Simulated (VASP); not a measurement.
# Sn32O64F (a cell with a defect) in VASP: single point with HSE06

Aim: the single point of Sn32O64F (a cell with a defect) with HSE06.

All numbers are computed with VASP 6.6.1; they aren't measurements. Logs are shortened: lines on timing, memory, paths and dates and some standing lists are left out, and cuts for length are marked.

### Step 1. The cell of the first run

The cell holds a defect, 97 atoms: a = 11.626 Å, b = 11.626 Å, c = 13.654 Å, α = 54.04°, β = 54.04°, γ = 71.92°.

### Step 2. Single point, HSE06

The input, POSCAR:

```
Sn32O64F
1.0
    0.0000000000      9.6549200600      6.4759066800
    9.6549200600      0.0000000000      6.4759066800
    9.6549200600      9.6549200600      0.0000000000
Sn O F
32 64 1
Direct
    0.1235110000      0.1249465800      0.1254135600
    0.3754479800      0.3759644700      0.3743985600
    0.0012993900      0.0005980500     -0.0018257100
    0.2493578400      0.2495723800      0.2501002500
    0.1252986500      0.1256237200      0.6241244300
    0.3703676000      0.3772702700      0.8760449800
   -0.0011774900      0.0013395200      0.4990145000
    0.2523937200      0.2510614100      0.7481620300
    0.1235723400      0.6233265000      0.1269962700
    0.3758191700      0.8751311500      0.3747221200
   -0.0034341800      0.5017795400      0.0027770500
    0.2507572400      0.7511316700      0.2497074200
    0.1281967600      0.6238509600      0.6265063700
    0.3750683600      0.8733434900      0.8759227700
    0.0013951500      0.5013222300      0.5020533800
    0.2515113300      0.7486646100      0.7505975000
    0.6261689500      0.1252945600      0.1238799900
    0.8679934400      0.3759507800      0.3817146900
    0.5012115300      0.0021999900     -0.0018301800
    0.7494639300      0.2499816900      0.2503833800
    0.6274299900      0.1201588000      0.6260812000
    0.8760375600      0.3741937200      0.8734131900
    0.4997726900     -0.0008299800      0.5007156800
    0.7494493500      0.2569434200      0.7425795500
    0.6243262500      0.6258500500      0.1261326600
    0.8735282100      0.8734475100      0.3758544100
    0.5001080200      0.4993063600     -0.0000575700
    0.7514695000      0.7512331800      0.2450325200
    0.6262018300      0.6178053300      0.6241106900
    0.8739753900      0.8780270200      0.8712432600
    0.5070909600      0.4992763800      0.5007784600
    0.7519218800      0.7464110400      0.7486306400
    0.0299539100      0.2230226800      0.3701827700
    0.2781197000      0.4711994100      0.1262843200
    0.2216308600      0.0279325600      0.3749374700
    0.4712708600      0.2780870500      0.1253711000
   -0.0002338300     -0.0012084600      0.1536436600
    0.2507235800      0.2502873900      0.4029014000
   -0.0001848400     -0.0007878800      0.3460305000
    0.2511264800      0.2480679900      0.0963451900
    0.0301705100      0.2212343600      0.8744236300
    0.2824624600      0.4708582900      0.6213045300
    0.2229684000      0.0288456800      0.8744328900
    0.4757627600      0.2779038500      0.6278862500
    0.0020057400     -0.0003502500      0.6513473400
    0.2472681000      0.2507890500      0.9042019200
    0.0001191700      0.0013305300      0.8448891400
    0.2516857800      0.2493541600      0.5960318600
    0.0295538900      0.7227701200      0.3755695900
    0.2790051400      0.9728073600      0.1235216800
    0.2216931600      0.5294455800      0.3728561700
    0.4713848600      0.7799531400      0.1240222900
    0.0005788700      0.4964644100      0.1570546600
    0.2515407800      0.7499305100      0.4034254700
   -0.0063289600      0.5030313100      0.3503436000
    0.2489204200      0.7495778900      0.0976024400
    0.0275145000      0.7235462800      0.8749597600
    0.2781154400      0.9714534600      0.6252777100
    0.2152471600      0.5284267200      0.8845251400
    0.4732178400      0.7797590400      0.6266040800
    0.0100181900      0.4967442500      0.6531789200
    0.2493665400      0.7496025600      0.9047468200
    0.0003644200      0.4989732000      0.8483089500
    0.2498915100      0.7518118900      0.5967540100
    0.5282457200      0.2210925500      0.3750211200
    0.7766532000      0.4720140200      0.1244058200
    0.7213834500      0.0279694300      0.3741690800
    0.9702400100      0.2786981600      0.1260982100
    0.4995254400      0.0014960900      0.1527013400
    0.7477187200      0.2493814700      0.4049646200
    0.5004826200      0.0005773100      0.3458197700
    0.7507137200      0.2500792400      0.0962203500
    0.5280810900      0.2255564300      0.8682227900
    0.7861594800      0.4746604600      0.6524620900
    0.7210071600      0.0322772100      0.8751986500
    0.9730369800      0.2802078300      0.6222924600
    0.4981906600      0.0009390500      0.6542480200
    0.7520707100      0.2453390100      0.9045284500
    0.5009694700     -0.0029684700      0.8475371000
    0.7776436000      0.2118297000      0.5994585700
    0.5303863800      0.7228796800      0.3741953400
    0.7796267900      0.9715379500      0.1257141600
    0.7247930100      0.5359272000      0.3367054200
    0.9728984900      0.7793710700      0.1219398800
    0.5001855300      0.5005771400      0.1527530000
    0.7532606600      0.7434849600      0.4027214000
    0.4955591400      0.5017832400      0.3478517000
    0.7469404500      0.7597386300      0.0898902300
    0.5288422700      0.7200625600      0.8747199800
    0.7785852300      0.9650372500      0.6215127200
    0.7221642300      0.5265006200      0.8766477300
    0.9737308000      0.7773511500      0.6237868600
    0.4622140700      0.5274019500      0.6607252500
    0.7491141700      0.7501944400      0.9021367400
    0.4995645800      0.4974957000      0.8477085200
    0.7466919100      0.7504223000      0.5956314200
    0.6880476500      0.4376184300      0.5621468500
```

The input, INCAR.step1:

```
ALGO = Normal
EDIFF = 1E-5
ENCUT = 520
GGA = PE
ISIF = 2
ISMEAR = -1
LASPH = T
LCHARG = F
LREAL = Auto
LWAVE = T
NBANDS = 474
NCORE = 2
NELECT = 840.0
NELM = 60
PREC = Accurate
SIGMA = 0.01
```

The input, INCAR.step2:

```
ALGO = Normal
EDIFF = 1E-6
ENCUT = 520
GGA = PE
HFSCREEN = 0.2079
ISIF = 2
ISMEAR = -1
ISTART = 1
LASPH = T
LCHARG = F
LHFCALC = T
LREAL = Auto
LWAVE = F
NBANDS = 474
NELECT = 840.0
NELM = 60
PREC = Accurate
PRECFOCK = Fast
SIGMA = 0.01
```

The input, KPOINTS:

```
k-points
0
Gamma
  1 1 1
```

Potentials or basis: VASP PAW PBE potentials, release 64 (Sn_d, O, F).

The run is started by

```console
cat potpaw_PBE.64/Sn_d/POTCAR potpaw_PBE.64/O/POTCAR potpaw_PBE.64/F/POTCAR > POTCAR
cp INCAR.step1 INCAR
mpirun -np 8 vasp_gam > vasp.out
cp INCAR.step2 INCAR
mpirun -np 8 vasp_gam > vasp.out
```

OUTCAR:

```text
EDIFF = 1E-6
   ENCUT = 520
   GGA = PE
   HFSCREEN = 0.2079
   ISIF = 2
   ISMEAR = -1
   ISTART = 1
   LASPH = T
   LHFCALC = T
   LREAL = Auto
   NELECT = 840.0
   NELM = 60
   PREC = Accurate
   PRECFOCK = Fast

 ion  position               nearest neighbor table
   1  0.124  0.125  0.125-  39 2.08  46 2.08  37 2.09  40 2.09  68 2.10  50 2.10   6 3.23  26 3.25

   2  0.375  0.376  0.374-  87 2.07  85 2.09  48 2.09  38 2.09  51 2.10  65 2.10  25 3.23   5 3.24

   3  0.001  0.001  0.998-  41 2.08  84 2.08  43 2.09  82 2.09  47 2.10  37 2.10  28 3.23   8 3.25
[... 121 lines left out ...]
  95  0.500  0.497  0.848-   6 2.08  27 2.09  29 2.10
  96  0.747  0.750  0.596-  26 2.07  32 2.10  29 2.12
  97  0.688  0.438  0.562-  24 2.46  18 2.46  29 2.46  31 2.46

  LATTYP: Found a body centered tetragonal cell.
 ALAT       =    13.6541188925
 C/A-ratio  =     0.9485645659

  Lattice vectors:

 A1 = (   0.0000000000,  -9.6549200600,  -6.4759066800)
 A2 = (   0.0000000000,   9.6549200600,  -6.4759066800)
 A3 = (   9.6549200600,   0.0000000000,   6.4759066800)

Analysis of symmetry for initial positions (statically):
=====================================================================
 Subroutine PRICEL returns:
 Original cell was already a primitive cell.

 Routine SETGRP: Setting up the symmetry group for a
 body centered tetragonal supercell.

 Subroutine GETGRP returns: Found  1 space group operations
 (whereof  1 operations were pure point group operations)
 out of a pool of 16 trial point group operations.

The static configuration has the point symmetry C_1 .

Analysis of symmetry for dynamics (positions and initial velocities):
=====================================================================
 Subroutine PRICEL returns:
 Original cell was already a primitive cell.

 Routine SETGRP: Setting up the symmetry group for a
 body centered tetragonal supercell.

 Subroutine GETGRP returns: Found  1 space group operations
 (whereof  1 operations were pure point group operations)
 out of a pool of 16 trial point group operations.

The dynamic configuration has the point symmetry C_1 .

 Subroutine INISYM returns: Found  1 space group operations
 (whereof  1 operations are pure point group operations),
[... 262 lines left out ...]
   TEBEG  =    0.0;   TEEND  =   0.0 temperature during run
   PSTRESS=    0.0 pullay stress
   NELECT =     840.0000    total number of electrons
   NUPDOWN=      -1.0000    fix difference up-down
   EMIN   =  10.00;   EMAX   =-10.00  energy-range for DOS
   EFERMI =   0.00;   METHOD = LEGACY
   ISMEAR =    -1;   SIGMA  =   0.01  broadening in eV -4-tet -1-fermi 0-gaus
   EFERMI_NEDOS =   21; number of points for ismear=-14 and -15
   IALGO  =     38    algorithm
   IMIX   =      1    mixing-type and parameters
     AMIX     =   0.40;   BMIX     =  1.00
     AMIX_MAG =   1.60;   BMIX_MAG =  1.00
  volume/ion in A,a.u.               =      12.45        83.99
  Fermi-wavevector in a.u.,A,eV,Ry     =   1.450637  2.741306 28.631371  2.104346
  Thomas-Fermi vector in A             =   2.568226
   LORBIT       =      0    0 simple, 1 ext, 2 COOP (PROOUT), +10 PAW based schemes
   GGA     = PE    functional components
   LHFCALC =     T    Hartree Fock is set to
   PRECFOCK=fast      Normal, Fast or Accurate (Low or Medium for compatibility)
   ENCUT4O =  -1.0   cutoff for four orbital integrals eV
   NKREDX  =     1    reduce k-point grid by
   NKREDY  =     1    reduce k-point grid by
   NKREDZ  =     1    reduce k-point grid by
   AEXX    =    0.2500 exact exchange contribution
   HFSCREEN=    0.2079 screening length (either q_TF or 0.3 A-1)
   HFSCREENC=   0.2079 screening length for correlation (either q_TF or 0.3 A-1)
   ENCUTFOCK=  -1.0 apply spherical cutoff to Coloumb kernel
   IVDW    =     0    specifies the selected vdW correction
   LEPSILON=     F    determine dielectric tensor
   LRPA    =     F    only Hartree local field effects (RPA)
 non-spin polarized calculation
  energy-cutoff  :      520.00
  volume of cell :     1207.34
 maximum number of plane-waves:     16247
 NGX is ok and might be reduce to    90

 number of electron     839.9999977 magnetization

 Free energy of the ion-electron system (eV)
  ---------------------------------------------------
  ext. energy  EPLUGINS =         0.00000000
  ---------------------------------------------------
  free energy    TOTEN  =      -752.01582194 eV

  energy without entropy =     -752.01582194  energy(sigma->0) =     -752.01582194

 E-fermi :   4.4930     XC(G=0):  -9.0497

 val. band max:        4.2509993083   @ k =   0.0000   0.0000   0.0000
 cond. band min:       6.6545581187   @ k =   0.0000   0.0000   0.0000
 fundamental gap:      2.4035588104
 Fermi energy:         4.4929917335

 k-point     1 :       0.0000    0.0000    0.0000
  band No.  band energies     occupation
      1     -18.9985      2.00000
      2     -18.1819      2.00000
      3     -18.1233      2.00000
      4     -18.1232      2.00000
      5     -18.1187      2.00000
      6     -18.1116      2.00000
[... 424 lines left out ...]
    431      10.1879      0.00000
    432      10.1884      0.00000
 [bands above 432 left out]

------------------------ aborting loop because EDIFF is reached ----------------------------------------

  FORCE on cell =-STRESS in cart. coord.  units (eV):
  Direction    XX          YY          ZZ          XY          YZ          ZX
  --------------------------------------------------------------------------------------
  -------------------------------------------------------------------------------------
  Total      -44.5055755    -44.5310670    -65.0707152      0.1348853      0.1151352      0.0992350
  in kB      -59.0604922    -59.0943203    -86.3511688      0.1789976      0.1527886      0.1316884
  external PRESSURE =     -68.1686604 kB  Pullay stress =       0.0000000 kB

 VOLUME and BASIS-vectors are now :
 -----------------------------------------------------------------------------
  energy-cutoff  :      520.00
  volume of cell :     1207.34
      direct lattice vectors                 reciprocal lattice vectors
     0.000000000  9.654920060  6.475906680    -0.051787068  0.051787068  0.077209266
     9.654920060  0.000000000  6.475906680     0.051787068 -0.051787068  0.077209266
     9.654920060  9.654920060  0.000000000     0.051787068  0.051787068 -0.077209266

 POSITION                                       TOTAL-FORCE (eV/Angst)
 -----------------------------------------------------------------------------------
      2.41721      2.40335      1.60899         0.017143      0.002520     -0.000644
      7.24470      7.23971      4.86608         0.024200     -0.000715      0.022650
      9.64307      9.64984      0.01229         0.011501     -0.015278      0.004744
      4.82430      4.82223      3.23103         0.000058     -0.024205     -0.023285
      7.23876      7.23562      1.62495         0.002315     -0.001391     -0.011556
     12.10066     12.03401      4.84163         0.059252     -0.080715      0.034527
[... 89 lines left out ...]
     12.99604     12.96002      9.69517        -0.082599     -0.021670      0.048492
      9.65265     12.07053      7.28971        -0.000437      0.001266     -0.002481
 -----------------------------------------------------------------------------------
    total drift:                               -0.010007      0.026310      0.005560

  FREE ENERGIE OF THE ION-ELECTRON SYSTEM (eV)
  ---------------------------------------------------
  free  energy   TOTEN  =      -752.0158219420 eV

  energy  without entropy=     -752.0158219419  energy(sigma->0) =     -752.01582194
```

Run time: 64 min. Hardware: 8 MPI ranks of Intel Xeon Platinum 8375C at 2.90GHz (Ice Lake), shared host; peak memory 1.1 GiB.

What came out:

* Free energy: -752.0158 eV
* Largest force: 0.454 eV/Å

Forces in eV/Å, atoms in the order of the input:
```
Sn   0.017  0.003 -0.001
Sn   0.024 -0.001  0.023
Sn   0.012 -0.015  0.005
Sn   0.000 -0.024 -0.023
Sn   0.002 -0.001 -0.012
Sn   0.059 -0.081  0.035
Sn   0.006 -0.024 -0.004
Sn   0.032 -0.030 -0.005
Sn  -0.027 -0.030  0.000
Sn  -0.003 -0.002 -0.010
Sn  -0.015  0.048  0.025
Sn  -0.007  0.016 -0.003
Sn  -0.051 -0.010 -0.016
Sn  -0.021 -0.004 -0.002
Sn   0.076  0.053 -0.036
Sn  -0.004  0.020 -0.002
Sn  -0.020  0.004  0.021
Sn  -0.097 -0.035 -0.014
Sn  -0.039  0.038 -0.002
Sn  -0.004 -0.004  0.012
Sn  -0.055  0.079  0.042
Sn  -0.023 -0.003  0.008
Sn  -0.002  0.025 -0.027
Sn  -0.035  0.101  0.011
Sn   0.022  0.009  0.002
Sn   0.030  0.035 -0.003
Sn  -0.001  0.004  0.010
Sn  -0.079 -0.055 -0.043
Sn   0.100  0.034 -0.013
Sn   0.042  0.024 -0.021
Sn   0.034 -0.095  0.010
Sn   0.018 -0.042  0.022
O   -0.077  0.137  0.008
O   -0.056  0.044 -0.003
O    0.050 -0.048  0.012
O    0.057 -0.060  0.005
O    0.061  0.051 -0.003
O    0.060  0.058 -0.008
O   -0.059 -0.068  0.022
O   -0.043 -0.077  0.005
O   -0.068  0.051 -0.017
O   -0.023  0.086 -0.050
O    0.047 -0.059  0.002
O    0.035 -0.066  0.050
O    0.074  0.029 -0.020
O    0.044  0.065  0.007
O   -0.052 -0.047  0.026
O   -0.045 -0.057 -0.001
O   -0.066  0.043 -0.007
O   -0.047  0.059  0.004
O    0.082 -0.044 -0.006
O    0.065 -0.055 -0.018
O    0.089  0.019  0.053
O    0.051  0.044  0.030
O   -0.068 -0.039 -0.048
O   -0.059 -0.053 -0.001
O   -0.052  0.038 -0.021
O   -0.050  0.048  0.013
O    0.033 -0.116 -0.005
O    0.075 -0.136  0.009
O    0.110  0.031  0.005
O    0.057  0.066  0.018
O   -0.038 -0.055  0.020
O   -0.069 -0.035 -0.019
O   -0.058  0.061  0.006
O   -0.031  0.074  0.021
O    0.056 -0.044 -0.001
O    0.046 -0.048 -0.030
O    0.045  0.058  0.001
O    0.067  0.058 -0.024
O   -0.061 -0.060 -0.006
O   -0.047 -0.052 -0.014
O   -0.035  0.069  0.049
O   -0.365 -0.265 -0.048
O    0.021 -0.086 -0.050
O    0.059 -0.062  0.023
O    0.044  0.081  0.011
O    0.138  0.073 -0.010
O   -0.046 -0.067  0.010
O    0.260 -0.357  0.047
O   -0.062  0.065  0.024
O   -0.078  0.046 -0.009
O    0.363  0.261 -0.051
O    0.063 -0.041 -0.005
O    0.046  0.053 -0.012
O    0.067  0.034 -0.046
O   -0.135 -0.078 -0.008
O   -0.114 -0.038  0.003
O   -0.044  0.045 -0.026
O   -0.030  0.111 -0.001
O    0.033 -0.072  0.022
O    0.050 -0.042 -0.021
O   -0.256  0.361  0.049
O    0.040  0.052  0.020
O   -0.065 -0.063 -0.018
O   -0.083 -0.022  0.048
F    0.000  0.001 -0.002
```

Caveat: the k points lie up to 0.67 Å⁻¹ apart; the cell carries a net charge on a neutralising background, which shifts energy and pressure; the cell is charged against a uniform background, so pressure and absolute levels hang on convention; the PAW data sets were made with another functional, which shifts forces and pressure a little; spin-orbit coupling is left out, which moves the levels of the heavy elements.
